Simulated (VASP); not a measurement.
# Cr (Pm-3n) in VASP: a series of runs

The runs below take Cr through single point, relaxation of cell and atoms, with r2SCAN.

All numbers are computed with VASP 6.6.1; they aren't measurements. Logs are shortened: lines on timing, memory, paths and dates and some standing lists are left out, and cuts for length are marked.

### Step 1. The cell of the first run

The structure is cubic, space group Pm-3n (No. 223). The conventional cell has a = 4.510 Å, b = 4.510 Å, c = 4.510 Å, α = 90.00°, β = 90.00°, γ = 90.00°. Cr (site symmetry m-3) has 12 Cr at 2.52 Å within 3.3 Å. Within 3.0 Å of Cr (site symmetry -4m2) lie 14 Cr at 2.25 to 2.76 Å.

### Step 2. Single point, r2SCAN

Contents of POSCAR:

```
Cr
1.0
    4.5098896493      0.0000000000      0.0000000000
    0.0000000000      4.5098896493      0.0000000000
    0.0000000000      0.0000000000      4.5098896493
Cr
8
Direct
    1.0000000000      0.0000000000      0.0000000000
    0.5000000000      0.5000000000      0.5000000000
    0.2500000000      1.0000000000      0.5000000000
    0.7500000000      1.0000000000      0.5000000000
    0.5000000000      0.2500000000      0.0000000000
    0.5000000000      0.7500000000      0.0000000000
    0.0000000000      0.5000000000      0.2500000000
    0.0000000000      0.5000000000      0.7500000000
```

Contents of INCAR.step1:

```
SYSTEM = Cr
  ALGO = Normal
  EDIFF = 1E-4
  ENCUT = 520
  GGA = PE
  ISMEAR = -1
  LASPH = .TRUE.
  LCHARG = .FALSE.
  LREAL = .FALSE.
  LWAVE = .TRUE.
  NBANDS = 58
  NELM = 100
  PREC = Accurate
  SIGMA = 0.1
```

Contents of INCAR.step2:

```
SYSTEM = Cr
  ALGO = Normal
  EDIFF = 1E-7
  ENCUT = 520
  ISIF = 2
  ISMEAR = -1
  ISTART = 1
  LASPH = .TRUE.
  LCHARG = .FALSE.
  LMIXTAU = .TRUE.
  LREAL = .FALSE.
  LWAVE = .FALSE.
  METAGGA = R2SCAN
  NBANDS = 58
  NELM = 100
  PREC = Accurate
  SIGMA = 0.1
```

Contents of KPOINTS:

```
k-points
0
G
  6 6 6
  0 0 0
```

Potentials or basis: VASP PAW PBE potentials, release 64 (Cr_pv).

On the command line:

```console
> cat potpaw_PBE.64/Cr_pv/POTCAR > POTCAR
> cp INCAR.step1 INCAR
> mpirun -np 1 vasp_std > vasp.out
> cp INCAR.step2 INCAR
> mpirun -np 1 vasp_std > vasp.out
```

OUTCAR:

```text
SYSTEM = Cr
   EDIFF = 1E-7
   ENCUT = 520
   ISIF = 2
   ISMEAR = -1
   ISTART = 1
   LASPH = .TRUE.
   LREAL = .FALSE.
   METAGGA = R2SCAN
   NELM = 100
   PREC = Accurate

 ion  position               nearest neighbor table
   1  0.000  0.000  0.000-   3 2.52   4 2.52   5 2.52   6 2.52   7 2.52   8 2.52   3 2.52   4 2.52
                             7 2.52   8 2.52   5 2.52   6 2.52
   2  0.500  0.500  0.500-   3 2.52   4 2.52   5 2.52   6 2.52   7 2.52   8 2.52   5 2.52   6 2.52
                             3 2.52   4 2.52   7 2.52   8 2.52
   3  0.250  0.000  0.500-   4 2.25   4 2.25   1 2.52   1 2.52   2 2.52   2 2.52   8 2.76   5 2.76
                             5 2.76   6 2.76   6 2.76   7 2.76   8 2.76   7 2.76
   4  0.750  0.000  0.500-   3 2.25   3 2.25   1 2.52   1 2.52   2 2.52   2 2.52   8 2.76   5 2.76
                             5 2.76   6 2.76   6 2.76   7 2.76   8 2.76   7 2.76
   5  0.500  0.250  0.000-   6 2.25   6 2.25   1 2.52   2 2.52   2 2.52   1 2.52   8 2.76   4 2.76
                             3 2.76   4 2.76   3 2.76   7 2.76   7 2.76   8 2.76
   6  0.500  0.750  0.000-   5 2.25   5 2.25   1 2.52   2 2.52   2 2.52   1 2.52   8 2.76   4 2.76
                             3 2.76   4 2.76   3 2.76   7 2.76   7 2.76   8 2.76
   7  0.000  0.500  0.250-   8 2.25   8 2.25   1 2.52   2 2.52   1 2.52   2 2.52   3 2.76   4 2.76
                             5 2.76   3 2.76   4 2.76   6 2.76   5 2.76   6 2.76
   8  0.000  0.500  0.750-   7 2.25   7 2.25   1 2.52   2 2.52   1 2.52   2 2.52   3 2.76   4 2.76
                             5 2.76   3 2.76   4 2.76   6 2.76   5 2.76   6 2.76

  LATTYP: Found a simple cubic cell.
 ALAT       =     4.5098896493

  Lattice vectors:

 A1 = (   4.5098896493,   0.0000000000,   0.0000000000)
 A2 = (   0.0000000000,   4.5098896493,   0.0000000000)
 A3 = (   0.0000000000,   0.0000000000,   4.5098896493)

Analysis of symmetry for initial positions (statically):
=====================================================================
 Subroutine PRICEL returns:
 Original cell was already a primitive cell.

 Routine SETGRP: Setting up the symmetry group for a
 simple cubic supercell.

 Subroutine GETGRP returns: Found 48 space group operations
 (whereof 24 operations were pure point group operations)
 out of a pool of 48 trial point group operations.

The static configuration has the point symmetry T_h .
 The point group associated with its full space group is O_h .

Analysis of symmetry for dynamics (positions and initial velocities):
=====================================================================
 Subroutine PRICEL returns:
 Original cell was already a primitive cell.

 Routine SETGRP: Setting up the symmetry group for a
 simple cubic supercell.

 Subroutine GETGRP returns: Found 48 space group operations
 (whereof 24 operations were pure point group operations)
 out of a pool of 48 trial point group operations.

The dynamic configuration has the point symmetry T_h .
 The point group associated with its full space group is O_h .

 Subroutine INISYM returns: Found 48 space group operations
 (whereof 24 operations are pure point group operations),
 and found     1 'primitive' translations

----------------------------------------------------------------------------------------

                                     Primitive cell

  volume of cell :      91.7271

  direct lattice vectors                    reciprocal lattice vectors
     4.509889649  0.000000000  0.000000000     0.221734915  0.000000000  0.000000000
     0.000000000  4.509889649  0.000000000     0.000000000  0.221734915  0.000000000
     0.000000000  0.000000000  4.509889649     0.000000000  0.000000000  0.221734915

  length of vectors
     4.509889649  4.509889649  4.509889649     0.221734915  0.221734915  0.221734915

  position of ions in fractional coordinates (direct lattice)
     0.000000000  0.000000000  0.000000000
     0.500000000  0.500000000  0.500000000
     0.250000000  0.000000000  0.500000000
     0.750000000  0.000000000  0.500000000
     0.500000000  0.250000000  0.000000000
     0.500000000  0.750000000  0.000000000
     0.000000000  0.500000000  0.250000000
     0.000000000  0.500000000  0.750000000

  ion indices of the primitive-cell ions
   primitive index   ion index
                 1           1
                 2           2
                 3           3
                 4           4
                 5           5
                 6           6
                 7           7
                 8           8

----------------------------------------------------------------------------------------

 KPOINTS: k-points

Automatic generation of k-mesh.
 Grid dimensions read from file:
 generate k-points for:    6    6    6

 Generating k-lattice:

  Cartesian coordinates                     Fractional coordinates (reciprocal lattice)
     0.036955819  0.000000000  0.000000000     0.166666667  0.000000000  0.000000000
     0.000000000  0.036955819  0.000000000     0.000000000  0.166666667  0.000000000
     0.000000000  0.000000000  0.036955819     0.000000000  0.000000000  0.166666667

  Length of vectors
     0.036955819  0.036955819  0.036955819

  Shift w.r.t. Gamma in fractional coordinates (k-lattice)
     0.000000000  0.000000000  0.000000000

 Subroutine IBZKPT returns following result:
 ===========================================

 Found     20 irreducible k-points:

 Following reciprocal coordinates:
            Coordinates               Weight
  0.000000  0.000000  0.000000      1.000000
  0.166667  0.000000  0.000000      6.000000
  0.333333  0.000000  0.000000      6.000000
  0.500000  0.000000  0.000000      3.000000
  0.166667  0.166667  0.000000     12.000000
  0.333333  0.166667  0.000000     24.000000
[... 12 lines left out ...]
  0.500000  0.500000  0.333333      6.000000
  0.500000  0.500000  0.500000      1.000000
   k-points           NKPTS =     20   k-points in BZ     NKDIM =     20   number of bands    NBANDS=     58
   number of dos      NEDOS =    301   number of ions     NIONS =      8
   total plane-waves  NPLWV =  46656
   dimension x,y,z NGX =    36 NGY =   36 NGZ =   36
   dimension x,y,z NGXF=    72 NGYF=   72 NGZF=   72
   ions per type =               8
   NGX,Y,Z   is equivalent  to a cutoff of  13.27, 13.27, 13.27 a.u.
   NGXF,Y,Z  is equivalent  to a cutoff of  26.54, 26.54, 26.54 a.u.
 SYSTEM =  Cr
   PREC   = accura    normal or accurate (medium, high low for compatibility)
   ISTART =      1    job   : 0-new  1-cont  2-samecut
   ICHARG =      0    charge: 1-file 2-atom 10-const
   ISPIN  =      1    spin polarized calculation?
   LNONCOLLINEAR =      F non collinear calculations
   LSORBIT =      F    spin-orbit coupling
   LASPH  =      T    aspherical Exc in radial PAW
   ENCUT  =  520.0 eV  38.22 Ry    6.18 a.u.   8.39  8.39  8.39*2*pi/ulx,y,z
   NELM   =    100;   NELMIN=  2; NELMDL=  0     # of ELM steps
   EDIFF  = 0.1E-06   stopping-criterion for ELM
   LREAL  =      F    real-space projection
   EDIFFG = 0.1E-05   stopping-criterion for IOM
   NSW    =      0    number of steps for IOM
   IBRION =     -1    ionic relax: 0-MD 1-quasi-New 2-CG
   NFREE  =      0    steps in history (QN), initial steepest desc. (CG)
   ISIF   =      2    stress and relaxation
   ISYM   =      2    0-nonsym 1-usesym 2-fastsym
   POTIM  = 0.5000    time-step for ionic-motion
   TEBEG  =    0.0;   TEEND  =   0.0 temperature during run
   PSTRESS=    0.0 pullay stress
   NELECT =      96.0000    total number of electrons
   NUPDOWN=      -1.0000    fix difference up-down
   EMIN   =  10.00;   EMAX   =-10.00  energy-range for DOS
   EFERMI =   0.00;   METHOD = LEGACY
   ISMEAR =    -1;   SIGMA  =   0.10  broadening in eV -4-tet -1-fermi 0-gaus
   EFERMI_NEDOS =   21; number of points for ismear=-14 and -15
   IALGO  =     38    algorithm
   IMIX   =      4    mixing-type and parameters
     AMIX     =   0.40;   BMIX     =  1.00
     AMIX_MAG =   1.60;   BMIX_MAG =  1.00
  volume/ion in A,a.u.               =      11.47        77.38
  Fermi-wavevector in a.u.,A,eV,Ry     =   1.662134  3.140978 37.588665  2.762689
  Thomas-Fermi vector in A             =   2.749077
   LORBIT       =      0    0 simple, 1 ext, 2 COOP (PROOUT), +10 PAW based schemes
   METAGGA = R2SCAN    functional components
   LHFCALC =     F    Hartree Fock is set to
   AEXX    =    0.0000 exact exchange contribution
   IVDW    =     0    specifies the selected vdW correction
   LEPSILON=     F    determine dielectric tensor
   LRPA    =     F    only Hartree local field effects (RPA)
 non-spin polarized calculation
  energy-cutoff  :      520.00
  volume of cell :       91.73
 maximum number of plane-waves:      2517
 NGX is ok and might be reduce to    36
   NGX = 17   NGY = 17   NGZ = 17

 number of electron      95.9999969 magnetization

 Free energy of the ion-electron system (eV)
  ---------------------------------------------------
  ext. energy  EPLUGINS =         0.00000000
  ---------------------------------------------------
  free energy    TOTEN  =      -117.76242246 eV

  energy without entropy =     -117.59225765  energy(sigma->0) =     -117.67734006

 E-fermi :  10.8925     XC(G=0): -15.0195

 val. band max:       10.8400819600   @ k =   0.5000   0.1667   0.0000
 cond. band min:      10.9095540301   @ k =   0.5000   0.5000   0.0000
 fundamental gap:      0.0694720701
 Fermi energy:        10.8925399073

 k-point     1 :       0.0000    0.0000    0.0000
  band No.  band energies     occupation
      1     -34.5183      2.00000
      2     -34.5183      2.00000
      3     -34.3947      2.00000
      4     -34.1488      2.00000
      5     -34.1488      2.00000
      6     -34.1488      2.00000
[... 50 lines left out ...]
     57      12.0141      0.00003
     58      12.6279      0.00000

 k-point     2 :       0.1667    0.0000    0.0000
  band No.  band energies     occupation
      1     -34.5246      2.00000
      2     -34.4828      2.00000
      3     -34.3577      2.00000
      4     -34.1420      2.00000
      5     -34.1420      2.00000
      6     -34.1004      2.00000
[... 50 lines left out ...]
     57      12.5069      0.00000
     58      12.5504      0.00000

 k-point     3 :       0.3333    0.0000    0.0000
  band No.  band energies     occupation
      1     -34.5295      2.00000
      2     -34.4892      2.00000
      3     -34.1457      2.00000
      4     -34.1288      2.00000
      5     -34.1288      2.00000
      6     -33.9690      2.00000
[... 972 lines left out ...]
      3     -34.0071      2.00000
      4     -34.0022      2.00000
      5     -33.9633      2.00000
      6     -33.9032      2.00000
[... 50 lines left out ...]
     57      12.5401      0.00000
     58      12.5838      0.00000

 k-point    20 :       0.5000    0.5000    0.5000
  band No.  band energies     occupation
      1     -33.9983      2.00000
      2     -33.9983      2.00000
      3     -33.9983      2.00000
      4     -33.9983      2.00000
      5     -33.9983      2.00000
      6     -33.9983      2.00000
[... 50 lines left out ...]
     57      12.8117      0.00000
     58      12.8117      0.00000

------------------------ aborting loop because EDIFF is reached ----------------------------------------

  FORCE on cell =-STRESS in cart. coord.  units (eV):
  Direction    XX          YY          ZZ          XY          YZ          ZX
  --------------------------------------------------------------------------------------
  -------------------------------------------------------------------------------------
  Total        0.4085676      0.4085676      0.4085676      0.0000000     -0.0000000     -0.0000000
  in kB        7.1363602      7.1363602      7.1363602      0.0000000     -0.0000000     -0.0000000
  external PRESSURE =       7.1363602 kB  Pullay stress =       0.0000000 kB

 VOLUME and BASIS-vectors are now :
 -----------------------------------------------------------------------------
  energy-cutoff  :      520.00
  volume of cell :       91.73
      direct lattice vectors                 reciprocal lattice vectors
     4.509889649  0.000000000  0.000000000     0.221734915  0.000000000  0.000000000
     0.000000000  4.509889649  0.000000000     0.000000000  0.221734915  0.000000000
     0.000000000  0.000000000  4.509889649     0.000000000  0.000000000  0.221734915

 POSITION                                       TOTAL-FORCE (eV/Angst)
 -----------------------------------------------------------------------------------
      0.00000      0.00000      0.00000         0.000000     -0.000000     -0.000000
      2.25494      2.25494      2.25494         0.000000     -0.000000     -0.000000
      1.12747      0.00000      2.25494         0.000000      0.000000      0.000000
      3.38242      0.00000      2.25494        -0.000000     -0.000000      0.000000
      2.25494      1.12747      0.00000         0.000000      0.000000     -0.000000
      2.25494      3.38242      0.00000        -0.000000     -0.000000      0.000000
      0.00000      2.25494      1.12747         0.000000     -0.000000     -0.000000
      0.00000      2.25494      3.38242        -0.000000      0.000000      0.000000
 -----------------------------------------------------------------------------------
    total drift:                                0.000000      0.000000     -0.000000

  FREE ENERGIE OF THE ION-ELECTRON SYSTEM (eV)
  ---------------------------------------------------
  free  energy   TOTEN  =      -117.7624224616 eV

  energy  without entropy=     -117.5922576530  energy(sigma->0) =     -117.67734006
```

Run time: 5.2 min. Hardware: 1 thread of Intel Xeon Platinum 8488C (Sapphire Rapids), shared host; peak memory 0.25 GiB.

What came out:

```
Free energy            : -117.7624 eV
Pressure               : 0.7 GPa
Band gap on the k mesh : zero (bands 48 and 49 overlap by 0.35 eV)
```

Levels at points of the mesh, in eV from the Fermi level:
| k point | band 45 | band 46 | band 47 | band 48 | band 49 | band 50 | band 51 | band 52 |
| --- | --- | --- | --- | --- | --- | --- | --- | --- |
| (0.00, 0.00, 0.00) | -1.18 | -1.18 | -0.27 | -0.27 | -0.27 | 0.91 | 0.91 | 0.91 |
| (0.50, 0.00, 0.00) | -0.90 | -0.90 | -0.62 | -0.62 | 0.33 | 0.33 | 0.42 | 0.42 |
| (0.50, 0.50, 0.00) | -0.79 | -0.48 | -0.48 | 0.02 | 0.03 | 0.03 | 0.20 | 0.64 |
| (0.50, 0.50, 0.50) | -1.10 | -1.10 | -1.10 | -1.10 | 0.80 | 0.80 | 0.80 | 0.80 |

Caveat: the PAW data sets were made with another functional, which shifts forces and pressure a little; the run has no spin polarisation.

[end of part 1 of 2]

The gap in the log of VASP goes by the Fermi energy; the results here count the filled bands.